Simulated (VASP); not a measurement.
# CF4 in VASP: single point with PBE+D3(BJ)

Aim: the single point of CF4 with PBE+D3(BJ).

Everything below comes from runs of VASP 6.6.1. Logs are shortened: lines on timing, memory, paths and dates and some standing lists are left out, and cuts for length are marked.

### Step 1. The cell of the first run

The cell holds an amorphous packing of atoms, 40 atoms: a = 8.685 Å, b = 8.685 Å, c = 8.685 Å, α = 90.00°, β = 90.00°, γ = 90.00°.

### Step 2. Single point, PBE+D3(BJ)

The input, INCAR:

```
SYSTEM = CF4
PREC = Accurate ; ENCUT = 520
EDIFF = 1E-6 ; ISMEAR = -1
SIGMA = 0.02 ; LREAL = Auto
LASPH = .TRUE. ; NELM = 100
ALGO = Normal ; ISIF = 2
LWAVE = .FALSE. ; LCHARG = .TRUE.
GGA = PE ; IVDW = 12
LELF = .TRUE. ; LVHAR = .TRUE.
NBANDS = 154
```

The input, KPOINTS:

```
Automatic mesh
0
G
  1 1 1
  0 0 0
```

The input, POSCAR:

```
CF4
1.0
    8.6854290000      0.0000000000      0.0000000000
    0.0000000000      8.6854290000      0.0000000000
    0.0000000000      0.0000000000      8.6854290000
C F
8 32
Direct
    0.3122063816      0.0829104825      0.8881563235
    0.6130455532      0.5817406169      0.1019823323
    0.8576092725     -0.0711022767      0.7309767595
    0.3614003398      0.5918627707      0.6188166169
    0.8648075262      0.4244978670      0.6276501213
    0.1107732291      0.6457102950      0.1775085136
    0.3744039504      0.0825800710      0.3971965327
    0.8026695981      0.1226057534      0.2077938587
    0.2204097029      0.0580855934      1.0099898232
    0.2360450949      0.1660568271      0.7827757608
    0.4375983489      0.1594931532      0.9327489621
    0.3537973092     -0.0529401609      0.8272177341
    0.7355945411      0.5296613142      0.0233596413
    0.6505118354      0.5963588196      0.2512572473
    0.5700294858      0.7190370742      0.0462402173
    0.4970700452      0.4819140661      0.0868400903
    0.7104557431     -0.0551000433      0.6881545001
    0.8686577927     -0.1821313424      0.8373206787
    0.9435522542     -0.1086426070      0.6087521700
    0.9082479518      0.0616080304      0.7903687165
    0.4824913988      0.6872091630      0.6201186897
    0.3796662257      0.4867213102      0.5079268727
    0.3502654964      0.5211823001      0.7552786006
    0.2328937345      0.6725507929      0.5917883069
    0.9619474267      0.4461830785      0.7452182868
    0.7295412487      0.3726523258      0.6811753139
    0.8433800641      0.5576679449      0.5538115321
    0.9243958332      0.3208068998      0.5299242107
    0.2476205764      0.7089098909      0.2111005418
   -0.0017007791      0.7340955586      0.2357696824
    0.0946257179      0.6358197370      0.0246132905
    0.1029504855      0.5048139818      0.2388949715
    0.4600992577      0.1306686098      0.5159477640
    0.2408193247      0.0269577590      0.4492417540
    0.3477898263      0.2008942221      0.3020523831
    0.4499042545     -0.0286618166      0.3211661452
    0.8298638473      0.0278948825      0.3256445830
    0.9355935038      0.1796833937      0.1557950344
    0.7318681243      0.0452550266      0.0951634763
    0.7121272768      0.2382660351      0.2546647603
```

Potentials or basis: VASP PAW PBE potentials, release 64 (C, F).

The run is started by

```sh
$ cat potpaw_PBE.64/C/POTCAR potpaw_PBE.64/F/POTCAR > POTCAR
$ mpirun -np 1 vasp_gam > vasp.out
```

OUTCAR:

```text
SYSTEM = CF4
   PREC = Accurate
   ENCUT = 520
   EDIFF = 1E-6
   ISMEAR = -1
   LREAL = Auto
   LASPH = .TRUE.
   NELM = 100
   ISIF = 2
   GGA = PE
   IVDW = 12
 IVDW          = 12

 ion  position               nearest neighbor table
   1  0.312  0.083  0.888-  11 1.33  10 1.34   9 1.34  12 1.34
   2  0.613  0.582  0.102-  16 1.34  15 1.34  14 1.34  13 1.34
   3  0.858  0.929  0.731-  20 1.34  19 1.34  17 1.34  18 1.34
   4  0.361  0.592  0.619-  22 1.34  23 1.34  24 1.34  21 1.34
   5  0.865  0.424  0.628-  27 1.34  25 1.34  26 1.34  28 1.34
   6  0.111  0.646  0.178-  32 1.34  31 1.34  29 1.34  30 1.34
   7  0.374  0.083  0.397-  34 1.34  33 1.34  35 1.34  36 1.34
   8  0.803  0.123  0.208-  37 1.33  38 1.34  39 1.34  40 1.34
   9  0.220  0.058  0.010-   1 1.34
  10  0.236  0.166  0.783-   1 1.34
  11  0.438  0.159  0.933-   1 1.33
  12  0.354  0.947  0.827-   1 1.34
  13  0.736  0.530  0.023-   2 1.34
  14  0.651  0.596  0.251-   2 1.34
[... 24 lines left out ...]
  39  0.732  0.045  0.095-   8 1.34
  40  0.712  0.238  0.255-   8 1.34

  LATTYP: Found a simple cubic cell.
 ALAT       =     8.6854290000

  Lattice vectors:

 A1 = (   8.6854290000,   0.0000000000,   0.0000000000)
 A2 = (   0.0000000000,   8.6854290000,   0.0000000000)
 A3 = (   0.0000000000,   0.0000000000,   8.6854290000)

Analysis of symmetry for initial positions (statically):
=====================================================================
 Subroutine PRICEL returns:
 Original cell was already a primitive cell.

 Routine SETGRP: Setting up the symmetry group for a
 simple cubic supercell.

 Subroutine GETGRP returns: Found  1 space group operations
 (whereof  1 operations were pure point group operations)
 out of a pool of 48 trial point group operations.

The static configuration has the point symmetry C_1 .

Analysis of symmetry for dynamics (positions and initial velocities):
=====================================================================
 Subroutine PRICEL returns:
 Original cell was already a primitive cell.

 Routine SETGRP: Setting up the symmetry group for a
 simple cubic supercell.

 Subroutine GETGRP returns: Found  1 space group operations
 (whereof  1 operations were pure point group operations)
 out of a pool of 48 trial point group operations.

The dynamic configuration has the point symmetry C_1 .

 Subroutine INISYM returns: Found  1 space group operations
 (whereof  1 operations are pure point group operations),
 and found     1 'primitive' translations

----------------------------------------------------------------------------------------

                                     Primitive cell

  volume of cell :     655.1999

  direct lattice vectors                    reciprocal lattice vectors
     8.685429000  0.000000000  0.000000000     0.115135361  0.000000000  0.000000000
     0.000000000  8.685429000  0.000000000     0.000000000  0.115135361  0.000000000
     0.000000000  0.000000000  8.685429000     0.000000000  0.000000000  0.115135361

  length of vectors
     8.685429000  8.685429000  8.685429000     0.115135361  0.115135361  0.115135361

  position of ions in fractional coordinates (direct lattice)
     0.312206382  0.082910482  0.888156323
     0.613045553  0.581740617  0.101982332
     0.857609272  0.928897723  0.730976760
     0.361400340  0.591862771  0.618816617
     0.864807526  0.424497867  0.627650121
     0.110773229  0.645710295  0.177508514
[... 32 lines left out ...]
     0.731868124  0.045255027  0.095163476
     0.712127277  0.238266035  0.254664760

  ion indices of the primitive-cell ions
   primitive index   ion index
                 1           1
                 2           2
                 3           3
                 4           4
                 5           5
                 6           6
[... 32 lines left out ...]
                39          39
                40          40

----------------------------------------------------------------------------------------

 KPOINTS: Automatic mesh

Automatic generation of k-mesh.
 Grid dimensions read from file:
 generate k-points for:    1    1    1

 Generating k-lattice:

  Cartesian coordinates                     Fractional coordinates (reciprocal lattice)
     0.115135361  0.000000000  0.000000000     1.000000000  0.000000000  0.000000000
     0.000000000  0.115135361  0.000000000     0.000000000  1.000000000  0.000000000
     0.000000000  0.000000000  0.115135361     0.000000000  0.000000000  1.000000000

  Length of vectors
     0.115135361  0.115135361  0.115135361

  Shift w.r.t. Gamma in fractional coordinates (k-lattice)
     0.000000000  0.000000000  0.000000000

 Subroutine IBZKPT returns following result:
 ===========================================

 Found      1 irreducible k-points:

 Following reciprocal coordinates:
            Coordinates               Weight
  0.000000  0.000000  0.000000      1.000000
   k-points           NKPTS =      1   k-points in BZ     NKDIM =      1   number of bands    NBANDS=    154
   number of dos      NEDOS =    301   number of ions     NIONS =     40
   total plane-waves  NPLWV = 343000
   dimension x,y,z NGX =    70 NGY =   70 NGZ =   70
   dimension x,y,z NGXF=   140 NGYF=  140 NGZF=  140
   ions per type =               8  32
   NGX,Y,Z   is equivalent  to a cutoff of  13.40, 13.40, 13.40 a.u.
   NGXF,Y,Z  is equivalent  to a cutoff of  26.80, 26.80, 26.80 a.u.
 SYSTEM =  CF4
   PREC   = accura    normal or accurate (medium, high low for compatibility)
   ISTART =      0    job   : 0-new  1-cont  2-samecut
   ICHARG =      2    charge: 1-file 2-atom 10-const
   ISPIN  =      1    spin polarized calculation?
   LNONCOLLINEAR =      F non collinear calculations
   LSORBIT =      F    spin-orbit coupling
   LASPH  =      T    aspherical Exc in radial PAW
   ENCUT  =  520.0 eV  38.22 Ry    6.18 a.u.  16.15 16.15 16.15*2*pi/ulx,y,z
   NELM   =    100;   NELMIN=  2; NELMDL= -5     # of ELM steps
   EDIFF  = 0.1E-05   stopping-criterion for ELM
   LREAL  =      T    real-space projection
   EDIFFG = 0.1E-04   stopping-criterion for IOM
   NSW    =      0    number of steps for IOM
   IBRION =     -1    ionic relax: 0-MD 1-quasi-New 2-CG
   NFREE  =      0    steps in history (QN), initial steepest desc. (CG)
   ISIF   =      2    stress and relaxation
   ISYM   =      2    0-nonsym 1-usesym 2-fastsym
   POTIM  = 0.5000    time-step for ionic-motion
   TEBEG  =    0.0;   TEEND  =   0.0 temperature during run
   PSTRESS=    0.0 pullay stress
   NELECT =     256.0000    total number of electrons
   NUPDOWN=      -1.0000    fix difference up-down
   EMIN   =  10.00;   EMAX   =-10.00  energy-range for DOS
   EFERMI =   0.00;   METHOD = LEGACY
   ISMEAR =    -1;   SIGMA  =   0.02  broadening in eV -4-tet -1-fermi 0-gaus
   EFERMI_NEDOS =   21; number of points for ismear=-14 and -15
   IALGO  =     38    algorithm
   IMIX   =      4    mixing-type and parameters
     AMIX     =   0.40;   BMIX     =  1.00
     AMIX_MAG =   1.60;   BMIX_MAG =  1.00
  volume/ion in A,a.u.               =      16.38       110.54
  Fermi-wavevector in a.u.,A,eV,Ry     =   1.196824  2.261669 19.488811  1.432387
  Thomas-Fermi vector in A             =   2.332754
   LORBIT       =      0    0 simple, 1 ext, 2 COOP (PROOUT), +10 PAW based schemes
   GGA     = PE    functional components
   LHFCALC =     F    Hartree Fock is set to
   AEXX    =    0.0000 exact exchange contribution
   IVDW    =    12    specifies the selected vdW correction
   LEPSILON=     F    determine dielectric tensor
   LRPA    =     F    only Hartree local field effects (RPA)
 non-spin polarized calculation
  energy-cutoff  :      520.00
  volume of cell :      655.20
 maximum number of plane-waves:      8779
 NGX is ok and might be reduce to    70
   NGX = 33   NGY = 33   NGZ = 33

 number of electron     256.0000009 magnetization

 Free energy of the ion-electron system (eV)
  ---------------------------------------------------
  ext. energy  EPLUGINS =         0.00000000
  ---------------------------------------------------
  free energy    TOTEN  =      -204.95874560 eV

  energy without entropy =     -204.95874560  energy(sigma->0) =     -204.95874560

 E-fermi :  -5.4070     XC(G=0):  -7.1404

 val. band max:       -5.9561345035   @ k =   0.0000   0.0000   0.0000
 cond. band min:       2.9648441836   @ k =   0.0000   0.0000   0.0000
 fundamental gap:      8.9209786872
 Fermi energy:        -5.4069837135

 k-point     1 :       0.0000    0.0000    0.0000
  band No.  band energies     occupation
      1     -30.4230      2.00000
      2     -30.3921      2.00000
      3     -30.3782      2.00000
      4     -30.3559      2.00000
      5     -30.3501      2.00000
      6     -30.3447      2.00000
[... 132 lines left out ...]
    139       6.3184      0.00000
    140       6.3610      0.00000
 [bands above 140 left out]

------------------------ aborting loop because EDIFF is reached ----------------------------------------

 Edisp (eV)   -1.25846

 E8    (eV) :    -0.2807

  FORCE on cell =-STRESS in cart. coord.  units (eV):
  Direction    XX          YY          ZZ          XY          YZ          ZX
  --------------------------------------------------------------------------------------
  -------------------------------------------------------------------------------------
  Total       2.84938     2.73203     2.68331     0.33279    -0.02190     0.06929
  in kB       6.96765     6.68069     6.56158     0.81378    -0.05355     0.16944
  external pressure =        6.74 kB  Pullay stress =        0.00 kB

 VOLUME and BASIS-vectors are now :
 -----------------------------------------------------------------------------
  energy-cutoff  :      520.00
  volume of cell :      655.20
      direct lattice vectors                 reciprocal lattice vectors
     8.685429000  0.000000000  0.000000000     0.115135361  0.000000000  0.000000000
     0.000000000  8.685429000  0.000000000     0.000000000  0.115135361  0.000000000
     0.000000000  0.000000000  8.685429000     0.000000000  0.000000000  0.115135361

 POSITION                                       TOTAL-FORCE (eV/Angst)
 -----------------------------------------------------------------------------------
      2.71165      0.72011      7.71402        -0.112694     -0.072052     -0.041252
      5.32456      5.05267      0.88576         0.092443      0.071407      0.057294
      7.44870      8.06788      6.34885        -0.029155     -0.061822     -0.055310
      3.13892      5.14058      5.37469         0.008491      0.019322      0.020089
      7.51122      3.68695      5.45141        -0.004947     -0.081231      0.032841
      0.96211      5.60827      1.54174        -0.009035      0.059231     -0.005840
[... 32 lines left out ...]
      6.35659      0.39306      0.82654        -0.178878     -0.207170     -0.310990
      6.18513      2.06944      2.21187        -0.253663      0.316673      0.134885
 -----------------------------------------------------------------------------------
    total drift:                               -0.011388     -0.015949      0.013193

  FREE ENERGIE OF THE ION-ELECTRON SYSTEM (eV)
  ---------------------------------------------------
  free  energy   TOTEN  =      -206.2172088958 eV

  energy  without entropy=     -206.2172088958  energy(sigma->0) =     -206.21720890
```

Wall time 7 min (1 thread of AMD EPYC 7R13, shared host); peak memory 0.61 GiB.

Results:

* Free energy: -206.2172 eV
* Pressure: 0.7 GPa
* Largest force: 0.432 eV/Å
* Band gap on the k mesh: 8.92 eV
* Dispersion energy per atom: -0.031 eV

Forces in eV/Å, atoms in the order of the input:
```
C   -0.113 -0.072 -0.041
C    0.092  0.071  0.057
C   -0.029 -0.062 -0.055
C    0.008  0.019  0.020
C   -0.005 -0.081  0.033
C   -0.009  0.059 -0.006
C    0.039  0.035 -0.050
C   -0.011 -0.001 -0.017
F   -0.124 -0.059  0.137
F   -0.117  0.090 -0.127
F    0.340  0.198  0.130
F    0.018 -0.162 -0.088
F    0.167 -0.022 -0.100
F    0.009  0.010  0.128
F   -0.013  0.204 -0.101
F   -0.276 -0.251  0.011
F   -0.273  0.015 -0.093
F    0.009 -0.247  0.226
F    0.164 -0.068 -0.225
F    0.139  0.352  0.151
F    0.251  0.185 -0.009
F    0.068 -0.263 -0.279
F   -0.028 -0.134  0.297
F   -0.302  0.188 -0.038
F    0.191  0.002  0.231
F   -0.212 -0.079  0.075
F   -0.087  0.331 -0.204
F    0.123 -0.185 -0.143
F    0.210  0.120  0.045
F   -0.159  0.114  0.074
F    0.000  0.014 -0.280
F   -0.035 -0.321  0.175
F    0.208  0.088  0.232
F   -0.350 -0.126  0.118
F   -0.060  0.208 -0.158
F    0.165 -0.187 -0.134
F    0.076 -0.260  0.337
F    0.358  0.164 -0.152
F   -0.179 -0.207 -0.311
F   -0.254  0.317  0.135
```

Caveat: the k points lie up to 0.72 Å⁻¹ apart.
